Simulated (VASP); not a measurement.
# Si8AsO16 (a cell with a defect) in VASP: single point with PBE

Aim: the single point of Si8AsO16 (a cell with a defect) with PBE.

All numbers are computed with VASP 6.6.1; they aren't measurements. Logs are shortened: lines on timing, memory, paths and dates and some standing lists are left out, and cuts for length are marked.

**1. The cell of the first run**

The cell holds a defect, 25 atoms: a = 6.621 Å, b = 6.621 Å, c = 6.311 Å, α = 90.00°, β = 90.00°, γ = 90.00°.

**2. Single point, PBE, collinear spin**

INCAR

```
PREC = Accurate
ENCUT = 520
EDIFF = 1E-6
ISMEAR = -1
SIGMA = 0.02
LREAL = Auto
LASPH = True
NELM = 150
ALGO = Normal
ISIF = 2
LWAVE = False
LCHARG = False
ISPIN = 2
MAGMOM = 0 0 0 0 0 0 0 0 0 0 0 0 0 0 0 0 0 0 0 0 0 0 0 0 0.23
LORBIT = 11
GGA = PE
NBANDS = 88
```

KPOINTS

```
regular mesh
0
Gamma
  2 2 2
```

POSCAR

```
Si8AsO16
1.0
   -4.6820000000     -4.6820000000      0.0000000000
    4.6820000000     -4.6820000000      0.0000000000
    0.0000000000      0.0000000000      6.3110000000
Si O As
8 16 1
Direct
    0.1538338317      0.4949487399     -0.0103945492
    0.0282785135      0.1700128150      0.2753287910
    0.8288124733      0.5255873558      0.4630644906
   -0.0059269543      0.8115869287      0.7687371257
    0.6718389577      0.0424711662      0.0060053874
    0.5043357540      0.7187526698      0.2347646966
    0.3150469885     -0.0422575822      0.5470448423
    0.4963049979      0.3612985903      0.7255268579
    0.3234515164      0.5629431867      0.1679765489
    0.9658692866      0.3237078172      0.4568055776
    0.6954720205      0.5252883383      0.6992869593
   -0.0191050833      0.6552862025      0.9668832198
    0.9902285348      0.6951409654      0.5413722073
    0.7183895771      0.5938701410      0.2485184598
    0.0711341307      0.2843336181      0.0606243068
    0.2718496369      0.4575395130      0.7705434955
    0.8083190944      0.0313861598      0.2329900174
    0.4571230243      0.7790153780      0.4728727618
    0.1925565997      0.9549444682      0.7619711615
    0.5894169158      0.2661576249      0.9505783553
    0.4733126869      0.1231845365      0.6088417050
    0.1615335327     -0.0200341734      0.3414355887
    0.5057560871      0.8809803503      0.0451592458
    0.8155275523      0.9812686886      0.8074790049
    0.4768047843      0.2893208031      0.3434479480
```

Potentials or basis: VASP PAW PBE potentials, release 64 (Si, O, As).

Launch:

```
cat potpaw_PBE.64/Si/POTCAR potpaw_PBE.64/O/POTCAR potpaw_PBE.64/As/POTCAR > POTCAR
mpirun -np 1 vasp_std > vasp.out
```

OUTCAR:

```text
PREC = Accurate
   ENCUT = 520
   EDIFF = 1E-6
   ISMEAR = -1
   LREAL = Auto
   LASPH = True
   NELM = 150
   ISIF = 2
   ISPIN = 2
   LORBIT = 11
   GGA = PE

 ion  position               nearest neighbor table
   1  0.154  0.495  0.990-  15 1.56  12 1.57  16 1.61   9 1.65   4 2.73   2 2.93   8 2.95
   2  0.028  0.170  0.275-  15 1.58  10 1.59  22 1.59  17 1.74   7 2.92   1 2.93   3 2.95   5 3.03

   3  0.829  0.526  0.463-  14 1.60  10 1.62  13 1.63  11 1.73   6 2.89  25 2.91   4 2.92   2 2.95
                             8 2.96
   4  0.994  0.812  0.769-  19 1.62  12 1.63  13 1.63  24 1.65   7 2.72   1 2.73   3 2.92   5 3.02
[... 5 lines left out ...]
   7  0.315  0.958  0.547-  21 1.57  19 1.58  18 1.58  22 1.65   4 2.72  25 2.76   6 2.82   2 2.92
                             8 3.14
   8  0.496  0.361  0.726-  16 1.64  20 1.67  11 1.72  21 1.75  25 2.46   1 2.95   3 2.96   5 2.99
                             7 3.14
   9  0.323  0.563  0.168-   6 1.64   1 1.65  25 2.35
  10  0.966  0.324  0.457-   2 1.59   3 1.62
  11  0.695  0.525  0.699-   8 1.72   3 1.73
  12  0.981  0.655  0.967-   1 1.57   4 1.63
  13  0.990  0.695  0.541-   3 1.63   4 1.63
  14  0.718  0.594  0.249-   3 1.60   6 1.64
  15  0.071  0.284  0.061-   1 1.56   2 1.58
  16  0.272  0.458  0.771-   1 1.61   8 1.64
  17  0.808  0.031  0.233-   5 1.70   2 1.74
  18  0.457  0.779  0.473-   7 1.58   6 1.59
  19  0.193  0.955  0.762-   7 1.58   4 1.62
  20  0.589  0.266  0.951-   5 1.62   8 1.67
  21  0.473  0.123  0.609-   7 1.57   8 1.75  25 2.00
  22  0.162  0.980  0.341-   2 1.59   7 1.65
  23  0.506  0.881  0.045-   5 1.55   6 1.61
  24  0.816  0.981  0.807-   5 1.62   4 1.65
  25  0.477  0.289  0.343-  21 2.00   9 2.35   8 2.46   7 2.76   3 2.91   6 2.93   5 2.98

  LATTYP: Found a simple tetragonal cell.
 ALAT       =     6.6213478990
 C/A-ratio  =     0.9531291961

  Lattice vectors:

 A1 = (  -4.6820000000,  -4.6820000000,   0.0000000000)
 A2 = (   4.6820000000,  -4.6820000000,   0.0000000000)
 A3 = (   0.0000000000,   0.0000000000,   6.3110000000)

Analysis of symmetry for initial positions (statically):
=====================================================================
 Subroutine PRICEL returns:
 Original cell was already a primitive cell.

 Routine SETGRP: Setting up the symmetry group for a
 simple tetragonal supercell.

 Subroutine GETGRP returns: Found  1 space group operations
 (whereof  1 operations were pure point group operations)
 out of a pool of 16 trial point group operations.

The static configuration has the point symmetry C_1 .

Analysis of symmetry for dynamics (positions and initial velocities):
=====================================================================
 Subroutine PRICEL returns:
 Original cell was already a primitive cell.

 Routine SETGRP: Setting up the symmetry group for a
 simple tetragonal supercell.

 Subroutine GETGRP returns: Found  1 space group operations
 (whereof  1 operations were pure point group operations)
 out of a pool of 16 trial point group operations.

The dynamic configuration has the point symmetry C_1 .

Analysis of structural, dynamic, and magnetic symmetry:
=====================================================================
 Subroutine PRICEL returns:
 Original cell was already a primitive cell.

 Routine SETGRP: Setting up the symmetry group for a
 simple tetragonal supercell.

 Subroutine GETGRP returns: Found  1 space group operations
 (whereof  1 operations were pure point group operations)
 out of a pool of 16 trial point group operations.

The overall configuration has the point symmetry C_1 .

 Subroutine INISYM returns: Found  1 space group operations
 (whereof  1 operations are pure point group operations),
 and found     1 'primitive' translations

----------------------------------------------------------------------------------------

                                     Primitive cell

  volume of cell :     276.6884

  direct lattice vectors                    reciprocal lattice vectors
    -4.682000000 -4.682000000  0.000000000    -0.106791969 -0.106791969  0.000000000
     4.682000000 -4.682000000  0.000000000     0.106791969 -0.106791969  0.000000000
     0.000000000  0.000000000  6.311000000     0.000000000  0.000000000  0.158453494

  length of vectors
     6.621347899  6.621347899  6.311000000     0.151026651  0.151026651  0.158453494

  position of ions in fractional coordinates (direct lattice)
     0.153833832  0.494948740  0.989605451
     0.028278513  0.170012815  0.275328791
     0.828812473  0.525587356  0.463064491
     0.994073046  0.811586929  0.768737126
     0.671838958  0.042471166  0.006005387
     0.504335754  0.718752670  0.234764697
[... 71 lines left out ...]

 Found      8 irreducible k-points:

 Following reciprocal coordinates:
            Coordinates               Weight
  0.000000  0.000000  0.000000      1.000000
  0.500000  0.000000  0.000000      1.000000
  0.000000  0.500000  0.000000      1.000000
  0.500000  0.500000  0.000000      1.000000
  0.000000  0.000000  0.500000      1.000000
  0.500000  0.000000  0.500000      1.000000
  0.000000  0.500000  0.500000      1.000000
  0.500000  0.500000  0.500000      1.000000
   k-points           NKPTS =      8   k-points in BZ     NKDIM =      8   number of bands    NBANDS=     88
   number of dos      NEDOS =    301   number of ions     NIONS =     25
   total plane-waves  NPLWV = 120000
   dimension x,y,z NGX =    50 NGY =   50 NGZ =   48
   dimension x,y,z NGXF=   100 NGYF=  100 NGZF=   96
   ions per type =               8  16   1
   NGX,Y,Z   is equivalent  to a cutoff of  12.55, 12.55, 12.64 a.u.
   NGXF,Y,Z  is equivalent  to a cutoff of  25.11, 25.11, 25.29 a.u.
 SYSTEM =  unknown system
   PREC   = accura    normal or accurate (medium, high low for compatibility)
   ISTART =      0    job   : 0-new  1-cont  2-samecut
   ICHARG =      2    charge: 1-file 2-atom 10-const
   ISPIN  =      2    spin polarized calculation?
   LNONCOLLINEAR =      F non collinear calculations
   LSORBIT =      F    spin-orbit coupling
   LASPH  =      T    aspherical Exc in radial PAW
   ENCUT  =  520.0 eV  38.22 Ry    6.18 a.u.  12.31 12.31 11.73*2*pi/ulx,y,z
   NELM   =    150;   NELMIN=  2; NELMDL= -5     # of ELM steps
   EDIFF  = 0.1E-05   stopping-criterion for ELM
   LREAL  =      T    real-space projection
   EDIFFG = 0.1E-04   stopping-criterion for IOM
   NSW    =      0    number of steps for IOM
   IBRION =     -1    ionic relax: 0-MD 1-quasi-New 2-CG
   NFREE  =      0    steps in history (QN), initial steepest desc. (CG)
   ISIF   =      2    stress and relaxation
   ISYM   =      2    0-nonsym 1-usesym 2-fastsym
   POTIM  = 0.5000    time-step for ionic-motion
   TEBEG  =    0.0;   TEEND  =   0.0 temperature during run
   PSTRESS=    0.0 pullay stress
   NELECT =     133.0000    total number of electrons
   NUPDOWN=      -1.0000    fix difference up-down
   EMIN   =  10.00;   EMAX   =-10.00  energy-range for DOS
   EFERMI =   0.00;   METHOD = LEGACY
   ISMEAR =    -1;   SIGMA  =   0.02  broadening in eV -4-tet -1-fermi 0-gaus
   EFERMI_NEDOS =   21; number of points for ismear=-14 and -15
   IALGO  =     38    algorithm
   IMIX   =      4    mixing-type and parameters
     AMIX     =   0.40;   BMIX     =  1.00
     AMIX_MAG =   1.60;   BMIX_MAG =  1.00
  volume/ion in A,a.u.               =      11.07        74.69
  Fermi-wavevector in a.u.,A,eV,Ry     =   1.282414  2.423412 22.375960  1.644587
  Thomas-Fermi vector in A             =   2.414727
   LORBIT       =     11    0 simple, 1 ext, 2 COOP (PROOUT), +10 PAW based schemes
   GGA     = PE    functional components
   LHFCALC =     F    Hartree Fock is set to
   AEXX    =    0.0000 exact exchange contribution
   IVDW    =     0    specifies the selected vdW correction
   LEPSILON=     F    determine dielectric tensor
   LRPA    =     F    only Hartree local field effects (RPA)
 spin polarized calculation
  energy-cutoff  :      520.00
  volume of cell :      276.69
 maximum number of plane-waves:      7496
 NGX is ok and might be reduce to    50

 number of electron     133.0000003 magnetization       0.0000125

 number of electron     133.0000003 magnetization      -0.0000346

 Free energy of the ion-electron system (eV)
  ---------------------------------------------------
  ext. energy  EPLUGINS =         0.00000000
  ---------------------------------------------------
  free energy    TOTEN  =      -184.18672288 eV

  energy without entropy =     -184.18633308  energy(sigma->0) =     -184.18652798

 E-fermi :   6.0244     XC(G=0): -10.1840

 val. band max:        5.9091924483   @ k =   0.5000   0.5000   0.5000
 cond. band min:       6.1397886534   @ k =   0.0000   0.0000   0.5000
 fundamental gap:      0.2305962051
 Fermi energy:         6.0244005392

 spin component 1

 k-point     1 :       0.0000    0.0000    0.0000
  band No.  band energies     occupation
      1     -17.4231      1.00000
      2     -16.7104      1.00000
      3     -16.3858      1.00000
      4     -16.0928      1.00000
      5     -16.0525      1.00000
      6     -15.8771      1.00000
[... 637 lines left out ...]
     77      12.1364      0.00000
     78      12.3647      0.00000
 Fermi energy:         6.0244005392

 spin component 2

 k-point     1 :       0.0000    0.0000    0.0000
  band No.  band energies     occupation
      1     -17.4231      1.00000
      2     -16.7104      1.00000
      3     -16.3858      1.00000
      4     -16.0928      1.00000
      5     -16.0525      1.00000
      6     -15.8771      1.00000
[... 637 lines left out ...]
     77      12.1364      0.00000
     78      12.3647      0.00000
 [bands above 78 left out]

------------------------ aborting loop because EDIFF is reached ----------------------------------------

  FORCE on cell =-STRESS in cart. coord.  units (eV):
  Direction    XX          YY          ZZ          XY          YZ          ZX
  --------------------------------------------------------------------------------------
  -------------------------------------------------------------------------------------
  Total       25.5579659     35.2579958     26.5867536     -7.2810248      7.6028559     -0.7133190
  in kB      147.9946020    204.1630803    153.9518451    -42.1611161     44.0246942     -4.1305069
  external PRESSURE =     168.7031758 kB  Pullay stress =       0.0000000 kB

 VOLUME and BASIS-vectors are now :
 -----------------------------------------------------------------------------
  energy-cutoff  :      520.00
  volume of cell :      276.69
      direct lattice vectors                 reciprocal lattice vectors
    -4.682000000 -4.682000000  0.000000000    -0.106791969 -0.106791969  0.000000000
     4.682000000 -4.682000000  0.000000000     0.106791969 -0.106791969  0.000000000
     0.000000000  0.000000000  6.311000000     0.000000000  0.000000000  0.158453494

 POSITION                                       TOTAL-FORCE (eV/Angst)
 -----------------------------------------------------------------------------------
      1.59710     -3.03760      6.24540        -1.641330     -1.600868      0.228424
      0.66360     -0.92840      1.73760         0.357042      3.885490     -0.232294
     -1.41970     -6.34130      2.92240         0.824765      0.622209      3.873936
     -0.85440     -8.45410      4.85150         2.565014      1.004583     -0.176977
     -2.94670     -3.34440      0.03790        -1.064653     -3.768285      0.602404
      1.00390     -5.72650      1.48160        -0.807022      0.669936     -0.967899
[... 17 lines left out ...]
      0.77600     -8.41260      5.09600        -0.924035      0.381880     -0.391690
     -0.87780     -3.58700      2.16750         0.419269      0.144318     -0.056501
 -----------------------------------------------------------------------------------
    total drift:                               -0.002578     -0.000797      0.001438

  FREE ENERGIE OF THE ION-ELECTRON SYSTEM (eV)
  ---------------------------------------------------
  free  energy   TOTEN  =      -184.1867228845 eV

  energy  without entropy=     -184.1863330801  energy(sigma->0) =     -184.18652798

 total charge

# of ion       s       p       d       tot
------------------------------------------
    1        0.674   1.067   0.000   1.741
    2        0.661   1.023   0.000   1.684
    3        0.651   0.978   0.000   1.629
    4        0.658   0.999   0.000   1.657
    5        0.664   1.024   0.000   1.688
    6        0.657   1.016   0.000   1.672
[... 17 lines left out ...]
   24        1.553   3.674   0.000   5.228
   25        1.354   1.337   0.062   2.752
--------------------------------------------------
tot         31.662  68.229   0.062  99.952

 magnetization (x)

# of ion       s       p       d       tot
------------------------------------------
    1        0.000   0.000   0.000   0.000
    2       -0.000  -0.000   0.000  -0.000
    3       -0.000  -0.000   0.000  -0.000
    4        0.000   0.000   0.000   0.000
    5       -0.000  -0.000   0.000  -0.000
    6       -0.000  -0.000   0.000  -0.000
[... 17 lines left out ...]
   24       -0.000  -0.000   0.000  -0.000
   25        0.000   0.000   0.000   0.000
--------------------------------------------------
tot          0.000   0.000   0.000   0.000
```

Run time: 16 min. Hardware: 1 thread of Intel Xeon 8481C, shared host; peak memory 0.57 GiB.

Results:

```
Free energy                                           : -184.1867 eV
Pressure                                              : 16.9 GPa
Largest force                                         : 4.009 eV/Å
Net moment                                            : 0.00 μB per cell
Valence electrons inside the program's atomic spheres : Si 1.74, 1.68, 1.63, 1.66, 1.69, 1.67, 1.76, 1.54; O 5.24, 5.25, 5.13, 5.26, 5.31, 5.14, 5.29, 5.23 (each value once); As 2.75
```

Forces on the atoms (eV/Å):
```
Si  -1.641 -1.601  0.228
Si   0.357  3.885 -0.232
Si   0.825  0.622  3.874
Si   2.565  1.005 -0.177
Si  -1.065 -3.768  0.602
Si  -0.807  0.670 -0.968
Si   0.362  1.866 -1.397
Si  -0.604 -2.149 -0.797
O    0.211  0.154 -0.314
O    0.143 -0.269  0.430
O   -0.229  1.013 -1.606
O    0.850 -0.979 -0.267
O    0.372 -0.683  0.183
O    0.681 -0.168 -0.741
O   -0.492  1.148 -0.433
O   -0.588 -0.661 -0.442
O    0.637 -1.268 -1.331
O   -0.562  0.007  0.547
O   -0.378  1.089  1.076
O    0.559  0.397 -0.167
O   -0.025 -2.629  1.273
O   -0.760 -0.980  0.732
O    0.094  2.772  0.375
O   -0.924  0.382 -0.392
As   0.419  0.144 -0.057
```

Caveat: the k points lie up to 0.50 Å⁻¹ apart.
